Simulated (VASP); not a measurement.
# Ta8C in VASP: relaxation of the atoms with PBEsol

Aim: the relaxation of the atoms of Ta8C with PBEsol.

Program: VASP 6.6.1. These are calculated values, not measurements. Logs are shortened: lines on timing, memory, paths and dates and some standing lists are left out, and cuts for length are marked.

### 1 The cell of the first run

The cell holds a slab with vacuum, 9 atoms: a = 4.639 Å, b = 4.639 Å, c = 25.629 Å, α = 90.00°, β = 90.00°, γ = 120.00°.

### 2 Relaxation of the atoms, PBEsol

INCAR

```
SYSTEM = Ta8C
PREC = Accurate
ENCUT = 520
EDIFF = 1E-7
ISMEAR = 0
SIGMA = 0.1
LREAL = .False.
LASPH = .True.
NELM = 60
ALGO = Fast
ISIF = 2
LWAVE = .False.
LCHARG = .False.
LDIPOL = .True.
IDIPOL = 3
DIPOL = 0.5 0.5 0.483
GGA = PS
IBRION = 2
NSW = 90
EDIFFG = -0.03
```

KPOINTS

```
regular mesh
0
Gamma
  6 6 1
  0 0 0
```

POSCAR

```
Ta8C
1.0
    4.6393552032      0.0000000000      0.0000000000
   -2.3196776016      4.0177994632      0.0000000000
    0.0000000000      0.0000000000     25.6290309070
Ta C
8 1
Selective dynamics
Direct
    0.6666666667      0.3333333333      0.3316551465  F F F
    0.3333333333      0.6666666667      0.3686056039  F F F
    0.0000000000      0.0000000000      0.4055560613  F F F
    0.6666666667      0.3333333333      0.4425065188  F F F
    0.3333333333      0.6666666667      0.4754434960  T T T
    0.0000000000      0.0000000000      0.5189106313  T T T
    0.6666666667      0.3333333333      0.5509034392  T T T
    0.3333333333      0.6666666667      0.5769220591  T T T
    0.3333333333      0.6666666667      0.6729069603  T T T
```

Potentials or basis: VASP PAW PBE potentials, release 64 (Ta_pv, C).

Command:

```sh
cat potpaw_PBE.64/Ta_pv/POTCAR potpaw_PBE.64/C/POTCAR > POTCAR
mpirun -np 1 vasp_std > vasp.out
```

OUTCAR:

```text
SYSTEM = Ta8C
   PREC = Accurate
   ENCUT = 520
   EDIFF = 1E-7
   ISMEAR = 0
   LREAL = .False.
   LASPH = .True.
   NELM = 60
   ISIF = 2
   GGA = PS
   IBRION = 2
   NSW = 90
   EDIFFG = -0.03

 ion  position               nearest neighbor table
   1  0.667  0.333  0.332-   2 2.84   2 2.84   2 2.84   4 2.84   3 3.28   3 3.28   3 3.28
   2  0.333  0.667  0.369-   5 2.74   3 2.84   1 2.84   1 2.84   3 2.84   3 2.84   1 2.84   4 3.28
                             4 3.28   4 3.28
   3  0.000  0.000  0.406-   2 2.84   2 2.84   2 2.84   4 2.84   4 2.84   4 2.84   6 2.91   5 3.22
                             5 3.22   5 3.22   1 3.28   1 3.28   1 3.28
   4  0.667  0.333  0.443-   7 2.78   5 2.81   5 2.81   5 2.81   3 2.84   3 2.84   3 2.84   1 2.84
                             2 3.28   2 3.28   2 3.28   6 3.32   6 3.32   6 3.32
   5  0.333  0.667  0.475-   8 2.60   2 2.74   4 2.81   4 2.81   4 2.81   6 2.90   6 2.90   6 2.90
                             3 3.22   3 3.22   3 3.22   7 3.30   7 3.30   7 3.30
   6  0.000  0.000  0.519-   7 2.80   7 2.80   7 2.80   5 2.90   5 2.90   5 2.90   3 2.91   8 3.06
                             8 3.06   8 3.06   4 3.32   4 3.32   4 3.32
   7  0.667  0.333  0.551-   8 2.76   8 2.76   8 2.76   4 2.78   6 2.80   6 2.80   6 2.80   5 3.30
                             5 3.30   5 3.30
   8  0.333  0.667  0.577-   9 2.46   5 2.60   7 2.76   7 2.76   7 2.76   6 3.06   6 3.06   6 3.06

   9  0.333  0.667  0.673-   8 2.46

  LATTYP: Found a hexagonal cell.
 ALAT       =     4.6393552032
 C/A-ratio  =     5.5242657189

  Lattice vectors:

 A1 = (   4.6393552032,   0.0000000000,   0.0000000000)
 A2 = (  -2.3196776016,   4.0177994632,   0.0000000000)
 A3 = (   0.0000000000,   0.0000000000,  25.6290309070)

Analysis of symmetry for initial positions (statically):
=====================================================================
 Subroutine PRICEL returns:
 Original cell was already a primitive cell.

 Routine SETGRP: Setting up the symmetry group for a
 hexagonal supercell.

 Subroutine GETGRP returns: Found  6 space group operations
 (whereof  6 operations were pure point group operations)
 out of a pool of 24 trial point group operations.

The static configuration has the point symmetry C_3v.

Analysis of symmetry for dynamics (positions and initial velocities):
=====================================================================
 Subroutine PRICEL returns:
 Original cell was already a primitive cell.

 Routine SETGRP: Setting up the symmetry group for a
 hexagonal supercell.

 Subroutine GETGRP returns: Found  6 space group operations
 (whereof  6 operations were pure point group operations)
 out of a pool of 24 trial point group operations.

The dynamic configuration has the point symmetry C_3v.

Analysis of constrained symmetry for selective dynamics:
=====================================================================
 Subroutine PRICEL returns:
 Original cell was already a primitive cell.

 Routine SETGRP: Setting up the symmetry group for a
 hexagonal supercell.

 Subroutine GETGRP returns: Found  6 space group operations
 (whereof  6 operations were pure point group operations)
 out of a pool of 24 trial point group operations.

The constrained configuration has the point symmetry C_3v.

 Subroutine INISYM returns: Found  6 space group operations
 (whereof  6 operations are pure point group operations),
 and found     1 'primitive' translations

----------------------------------------------------------------------------------------

                                     Primitive cell

  volume of cell :     477.7251

  direct lattice vectors                    reciprocal lattice vectors
     4.639355203  0.000000000  0.000000000     0.215547195  0.124446231  0.000000000
[... 48 lines left out ...]
     0.000000000  0.000000000  0.000000000

 Subroutine IBZKPT returns following result:
 ===========================================

 Found      7 irreducible k-points:

 Following reciprocal coordinates:
            Coordinates               Weight
  0.000000  0.000000  0.000000      1.000000
  0.166667  0.000000  0.000000      6.000000
  0.333333  0.000000  0.000000      6.000000
  0.500000  0.000000  0.000000      3.000000
  0.166667  0.166667  0.000000      6.000000
  0.333333  0.166667  0.000000     12.000000
  0.333333  0.333333  0.000000      2.000000
   k-points           NKPTS =      7   k-points in BZ     NKDIM =      7   number of bands    NBANDS=     55
   number of dos      NEDOS =    301   number of ions     NIONS =      9
   total plane-waves  NPLWV = 248832
   dimension x,y,z NGX =    36 NGY =   36 NGZ =  192
   dimension x,y,z NGXF=    72 NGYF=   72 NGZF=  384
   ions per type =               8   1
   NGX,Y,Z   is equivalent  to a cutoff of  12.90, 12.90, 12.45 a.u.
   NGXF,Y,Z  is equivalent  to a cutoff of  25.80, 25.80, 24.91 a.u.
 SYSTEM =  Ta8C
   PREC   = accura    normal or accurate (medium, high low for compatibility)
   ISTART =      0    job   : 0-new  1-cont  2-samecut
   ICHARG =      2    charge: 1-file 2-atom 10-const
   ISPIN  =      1    spin polarized calculation?
   LNONCOLLINEAR =      F non collinear calculations
   LSORBIT =      F    spin-orbit coupling
   LASPH  =      T    aspherical Exc in radial PAW
   ENCUT  =  520.0 eV  38.22 Ry    6.18 a.u.   8.63  8.63 47.65*2*pi/ulx,y,z
   NELM   =     60;   NELMIN=  2; NELMDL= -5     # of ELM steps
   EDIFF  = 0.1E-06   stopping-criterion for ELM
   LREAL  =      F    real-space projection
   EDIFFG = -.3E-01   stopping-criterion for IOM
   NSW    =     90    number of steps for IOM
   IBRION =      2    ionic relax: 0-MD 1-quasi-New 2-CG
   NFREE  =      1    steps in history (QN), initial steepest desc. (CG)
   ISIF   =      2    stress and relaxation
   ISYM   =      2    0-nonsym 1-usesym 2-fastsym
   POTIM  = 0.5000    time-step for ionic-motion
   TEBEG  =    0.0;   TEEND  =   0.0 temperature during run
   PSTRESS=    0.0 pullay stress
   NELECT =      92.0000    total number of electrons
   NUPDOWN=      -1.0000    fix difference up-down
   EMIN   =  10.00;   EMAX   =-10.00  energy-range for DOS
   EFERMI =   0.00;   METHOD = LEGACY
   ISMEAR =     0;   SIGMA  =   0.10  broadening in eV -4-tet -1-fermi 0-gaus
   EFERMI_NEDOS =   21; number of points for ismear=-14 and -15
   IALGO  =     68    algorithm
   IMIX   =      4    mixing-type and parameters
     AMIX     =   0.40;   BMIX     =  1.00
     AMIX_MAG =   1.60;   BMIX_MAG =  1.00
  volume/ion in A,a.u.               =      53.08       358.21
  Fermi-wavevector in a.u.,A,eV,Ry     =   0.945391  1.786530 12.160397  0.893764
  Thomas-Fermi vector in A             =   2.073288
   LORBIT       =      0    0 simple, 1 ext, 2 COOP (PROOUT), +10 PAW based schemes
   GGA     = PS    functional components
   LHFCALC =     F    Hartree Fock is set to
   AEXX    =    0.0000 exact exchange contribution
   IVDW    =     0    specifies the selected vdW correction
   LEPSILON=     F    determine dielectric tensor
   LRPA    =     F    only Hartree local field effects (RPA)
 conjugate gradient relaxation of ions
 non-spin polarized calculation
 RMM-DIIS sequential band-by-band and
 Gauss-broadening in eV      SIGMA  =   0.10
  energy-cutoff  :      520.00
  volume of cell :      477.73
 maximum number of plane-waves:     12897
 NGX is ok and might be reduce to    36

--------------------------------------- Ionic step        1  -------------------------------------------

 number of electron      92.0000013 magnetization

 Free energy of the ion-electron system (eV)
  ---------------------------------------------------
  ext. energy  EPLUGINS =         0.00000000
  ---------------------------------------------------
  free energy    TOTEN  =       -96.52215478 eV

  energy without entropy =      -96.42658508  energy(sigma->0) =      -96.47436993

------------------------ aborting loop because EDIFF is reached ----------------------------------------

  FORCE on cell =-STRESS in cart. coord.  units (eV):
  Direction    XX          YY          ZZ          XY          YZ          ZX
  --------------------------------------------------------------------------------------
  -------------------------------------------------------------------------------------
  Total       -6.0809108     -6.0809108    -10.7742921      0.0000000      0.0000000      0.0000000
  in kB      -20.3939405    -20.3939405    -36.1344344      0.0000000      0.0000000      0.0000000
  external PRESSURE =     -25.6407718 kB  Pullay stress =       0.0000000 kB
[... 110 lines left out ...]
  FREE ENERGIE OF THE ION-ELECTRON SYSTEM (eV)
  ---------------------------------------------------
  free  energy   TOTEN  =       -97.3447416242 eV

  energy  without entropy=      -97.2938940943  energy(sigma->0) =      -97.31931786

 dipolmoment           0.000000      0.000000     -0.138975 electrons x Angstroem

[... ionic steps 4 to 32 ...]

--------------------------------------- Ionic step       33  -------------------------------------------

 number of electron      92.0000010 magnetization

------------------------ aborting loop because EDIFF is reached ----------------------------------------
[... 81 lines left out ...]
--------------------------------------- Ionic step       35  -------------------------------------------

 number of electron      92.0000010 magnetization

 dipolmoment           0.000000      0.000000      0.321358 electrons x Angstroem

 Free energy of the ion-electron system (eV)
  ---------------------------------------------------
  ext. energy  EPLUGINS =         0.00000000
  ---------------------------------------------------
  free energy    TOTEN  =       -97.99983622 eV

  energy without entropy =      -97.93719281  energy(sigma->0) =      -97.96851451

 E-fermi :  -1.6755     XC(G=0):  -4.9168

 val. band max:       -1.6986731111   @ k =   0.3333   0.3333   0.0000
 cond. band min:      -1.6529216821   @ k =   0.1667   0.1667   0.0000
 fundamental gap:      0.0457514291
 Fermi energy:        -1.6754731749

 k-point     1 :       0.0000    0.0000    0.0000
  band No.  band energies     occupation
      1     -36.3045      2.00000
      2     -36.0607      2.00000
      3     -36.0607      2.00000
      4     -35.9762      2.00000
      5     -35.9597      2.00000
      6     -35.9597      2.00000
[... 395 lines left out ...]
     54      -0.1644      0.00000
     55      -0.0100      0.00000

------------------------ aborting loop because EDIFF is reached ----------------------------------------

 vacuum level on the upper side and lower side of the slab       (xc-potential included)         1.461        -1.589

  FORCE on cell =-STRESS in cart. coord.  units (eV):
  Direction    XX          YY          ZZ          XY          YZ          ZX
  --------------------------------------------------------------------------------------
  -------------------------------------------------------------------------------------
  Total       -5.2864509     -5.2864509     -4.0413579      0.0000000      0.0000000      0.0000000
  in kB      -17.7295096    -17.7295096    -13.5537611      0.0000000      0.0000000      0.0000000
  external PRESSURE =     -16.3375934 kB  Pullay stress =       0.0000000 kB
[... 24 lines left out ...]
  FREE ENERGIE OF THE ION-ELECTRON SYSTEM (eV)
  ---------------------------------------------------
  free  energy   TOTEN  =       -97.9998362217 eV

  energy  without entropy=      -97.9371928078  energy(sigma->0) =      -97.96851451

 reached required accuracy - stopping structural energy minimisation

 vacuum level on the upper side and lower side of the slab         4.889         1.772
```

It took 1.9 h on 1 thread of Oxide Virtual Turin-like, shared host; peak memory 0.66 GiB.

What came out:

| Quantity | Value |
| --- | --- |
| Free energy | -97.9998 eV |
| Energy gained by relaxing | 164.2 meV/atom |
| Ionic steps | 35 |
| Band gap on the k mesh | zero (bands 46 and 47 overlap by 0.06 eV) |

Step by step:
```tsv
step	energy change (eV)	largest force on free atoms (eV/Å)	pressure (GPa)
1	0.0000	3.2952	-2.56
2	-0.8804	2.8388	-3.05
3	-0.8226	5.8887	-1.97
4	-1.1319	2.1135	-3.05
5	-1.1880	1.9432	-2.64
6	-1.2242	1.0291	-2.91
7	-1.2281	0.9222	-2.87
8	-1.2277	0.9334	-2.84
9	-1.2946	1.2762	-2.68
10	-1.3053	1.6258	-2.55
11	-1.3504	0.8140	-2.56
12	-1.3610	0.5774	-2.54
13	-1.3725	0.5031	-2.52
14	-1.4007	0.4239	-2.45
15	-1.4274	0.5990	-2.29
16	-1.4420	0.2944	-2.17
17	-1.4487	0.6405	-2.01
18	-1.4590	0.5297	-1.94
19	-1.4720	0.2606	-1.74
20	-1.4721	0.2885	-1.72
21	-1.4745	0.2143	-1.73
22	-1.4752	0.1753	-1.74
23	-1.4766	0.0591	-1.73
24	-1.4766	0.0569	-1.72
25	-1.4768	0.0469	-1.71
26	-1.4770	0.0858	-1.70
27	-1.4771	0.0516	-1.69
28	-1.4772	0.0419	-1.69
29	-1.4771	0.0837	-1.68
30	-1.4772	0.0558	-1.69
31	-1.4773	0.0517	-1.68
32	-1.4775	0.0406	-1.67
33	-1.4776	0.0504	-1.64
34	-1.4776	0.0739	-1.63
35	-1.4777	0.0073	-1.63
```

Final structure:
```yaml
crystal:
  lattice:
    - [4.63936, 0.00000, 0.00000]
    - [-2.31968, 4.01780, 0.00000]
    - [0.00000, 0.00000, 25.62903]
  atoms:
    - { symbol: Ta, position: [0.66667, 0.33333, 0.33166] }
    - { symbol: Ta, position: [0.33333, 0.66667, 0.36861] }
    - { symbol: Ta, position: [0.00000, 0.00000, 0.40556] }
    - { symbol: Ta, position: [0.66667, 0.33333, 0.44251] }
    - { symbol: Ta, position: [0.33333, 0.66667, 0.47410] }
    - { symbol: Ta, position: [0.00000, 0.00000, 0.51756] }
    - { symbol: Ta, position: [0.66667, 0.33333, 0.55910] }
    - { symbol: Ta, position: [0.33333, 0.66667, 0.57463] }
    - { symbol: C, position: [0.33333, 0.66667, 0.64807] }
```

Caveat: the PAW data sets were made with another functional, which shifts forces and pressure a little; spin-orbit coupling is left out, which moves the levels of the heavy elements.

The gap in the log of VASP goes by the Fermi energy; the results here count the filled bands.